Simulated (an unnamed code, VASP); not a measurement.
**One calculation of Rb, two programs**

Contents of INCAR:

```
SYSTEM = Rb
PREC     = Accurate       ! precision mode
ENCUT    = 500            ! plane-wave cutoff, eV
EDIFF    = 1E-6           ! SCF threshold, eV
ISMEAR   = -1             ! smearing method
SIGMA    = 0.0816         ! smearing width, eV
LREAL    = .False.        ! projectors in reciprocal space
LASPH    = .True.         ! aspherical terms in the spheres
NELM     = 120            ! most SCF steps
ALGO     = Normal         ! electronic algorithm
ISIF     = 2              ! what is computed and relaxed
LWAVE    = .False.        ! write WAVECAR
LCHARG   = .False.        ! write CHGCAR
GGA      = PE             ! functional
NBANDS   = 16             ! bands
GGA_COMPAT= .False.
```

The input KPOINTS:

```
Automatic mesh
0
Gamma
  5 5 5
  0 0 0
```

Contents of POSCAR:

```
Rb
1.0
    5.6718008064      0.0000000000      0.0000000000
    0.0000000000      5.6718008064      0.0000000000
    0.0000000000      0.0000000000      5.6718008064
Rb
2
Direct
    0.0000000000      0.0000000000      0.0000000000
    0.5000000000      0.5000000000      0.5000000000
```

Input for the unnamed code:

```yaml
crystal:
  lattice:
    - [5.6718008064, 0.0, 0.0]
    - [0.0, 5.6718008064, 0.0]
    - [0.0, 0.0, 5.6718008064]
  atoms:
    - { symbol: Rb, position: [0.0, 0.0, 0.0] }
    - { symbol: Rb, position: [0.5, 0.5, 0.5] }
kpoints:
  mp_grid: { grid: [5, 5, 5] }
scf:
  occupations: { method: fermi_dirac, width: 0.0816 }
hamiltonian:
  xc: pbe
  pseudopotentials: { kind: all_electron, lapw: { basis_error: 0.001 } }
output:
  forces: true
  stress: true
  eigenvalues: true
```

Alike in both runs: task single point; functional PBE; k mesh 5 × 5 × 5; occupations fermi-dirac, width 0.0816 eV; no spin polarisation.

|  | VASP | unnamed code |
| --- | --- | --- |
| version | VASP 6.6.1 | unnamed code |
| potentials or method | VASP PAW PBE potentials, release 64 (Rb_sv), cutoff 500 eV | all-electron LAPW, scalar-relativistic |

|  | VASP | unnamed code | unnamed code less VASP |
| --- | --- | --- | --- |
| pressure (GPa) | 0.0 | 0.0 | 0.00 |

The unnamed code ran all-electron here, and VASP with PAW potentials.

Run times:

|  | unnamed code | VASP |
| --- | --- | --- |
| wall time | 1.8 s | not given |
| run on | 1 thread | 1 core |
| processor | AMD EPYC 7R43 (Zen 3) | Intel Xeon 8259CL |
| launch command | `dft run input.yaml --threads 1 --pin off --max-ram 2560MiB --backend cpu --events-out ev --progress --plain --runs-dir out` | `mpirun -np 1 vasp_std > vasp.out` |

Each time is that of a single run on a shared host, so it is rough. A time includes anything else that the run computed. The unnamed code was a development build.
